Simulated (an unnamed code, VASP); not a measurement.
# Ir in VASP and in the unnamed code

The input INCAR:

```
SYSTEM = Ir
ALGO     = Normal         ! electronic algorithm
EDIFF    = 1E-6           ! SCF threshold, eV
ENCUT    = 560            ! plane-wave cutoff, eV
GGA_COMPAT= .FALSE.      
ISIF     = 2              ! what is computed and relaxed
ISMEAR   = 0              ! smearing method
LASPH    = .TRUE.         ! aspherical terms in the spheres
LCHARG   = .FALSE.        ! write CHGCAR
LREAL    = .FALSE.        ! projectors in reciprocal space
LWAVE    = .FALSE.        ! write WAVECAR
NBANDS   = 24             ! bands
NELM     = 120            ! most SCF steps
PREC     = Accurate       ! precision mode
SIGMA    = 0.15           ! smearing width, eV
```

File KPOINTS:

```
k-points
0
G
  16 16 12
  0 0 0
```

Contents of POSCAR:

```
Ir
1.0
    0.0000000000     -1.9054060557     -1.9054060557
    0.0000000000      1.9054060557     -1.9054060557
    3.8108121114      0.0000000000      0.0000000000
Ir
2
Direct
    0.5100765923      0.4899234077      0.4719219954
   -0.0100765923      0.0100765923      0.0280780046
```

Input for the unnamed code:

```yaml
crystal:
  lattice:
    - [0.0, -1.9054060557, -1.9054060557]
    - [0.0, 1.9054060557, -1.9054060557]
    - [3.8108121114, 0.0, 0.0]
  atoms:
    - { symbol: Ir, position: [0.5100765923, 0.4899234077, 0.4719219954] }
    - { symbol: Ir, position: [-0.0100765923, 0.0100765923, 0.0280780046] }
basis:
  ecutwfc: 420
kpoints:
  mp_grid: { grid: [16, 16, 12] }
hamiltonian:
  xc: lda
  pseudopotentials: { kind: paw, paw: { folder: soft_1 } }
scf:
  occupations: { method: gaussian, width: 0.15 }
output:
  forces: true
  stress: true
  eigenvalues: true
  write_density: true
  write_potential: true
  elf: true
  volumetric_format: npy
```

Change from the starting cell: mode 4 frozen in at -0.038 Å and mode 6 at -0.107 Å (largest displacements).

Alike in both runs: task single point; functional LDA; k mesh 16 × 16 × 12; occupations gaussian, width 0.15 eV; no spin polarisation.

|  | VASP | unnamed code |
| --- | --- | --- |
| version | VASP 6.6.1 | unnamed code |
| potentials or method | VASP PAW LDA potentials, release 64 (Ir_sv_GW) | scalar-relativistic, plane waves, PAW |
| plane-wave cutoff (eV) | 560 | 420 |
| valence electrons in the cell | 34 | 34 |

The unnamed code gave:

```
gap on the k mesh at the Fermi level (eV)                     : none
pressure (GPa)                                                : 10.5
traceless stress, the component that is largest in VASP (GPa) : 6.11
rms of the force components (eV/Å)                            : 1.918
```

Which values does VASP return?

gap on the k mesh at the Fermi level (eV): none; pressure (GPa): 10.2; traceless stress, the component that is largest in VASP (GPa): 6.14; rms of the force components (eV/Å): 1.948.

The unnamed code warns that its potentials were made for another functional, while VASP's fit it. LDA's correlation is that of Perdew and Zunger in VASP and of Perdew and Wang (1992) in the unnamed code. Atom by atom the forces differ by 0.030 eV/Å (rms over components). A gap of «none» marks a metal or a gap that the smearing closes.

Neither program's run includes spin-orbit coupling.

How long it took:

|  | VASP | unnamed code |
| --- | --- | --- |
| wall time | not given | 31 s |
| run on | 1 core | 2 threads |
| processor | AMD EPYC 9R45 (Zen 5) | Arm Neoverse N1 |
| launch command | `mpirun -np 1 vasp_std > vasp.out` | `dft run input.yaml --threads 2 --pin off --max-ram 4096MiB --backend cpu --events-out ev --progress --plain --runs-dir out` |

Each run was timed once on a shared host, so it is rough. A time includes anything else that the run computed. The unnamed code was a development build.
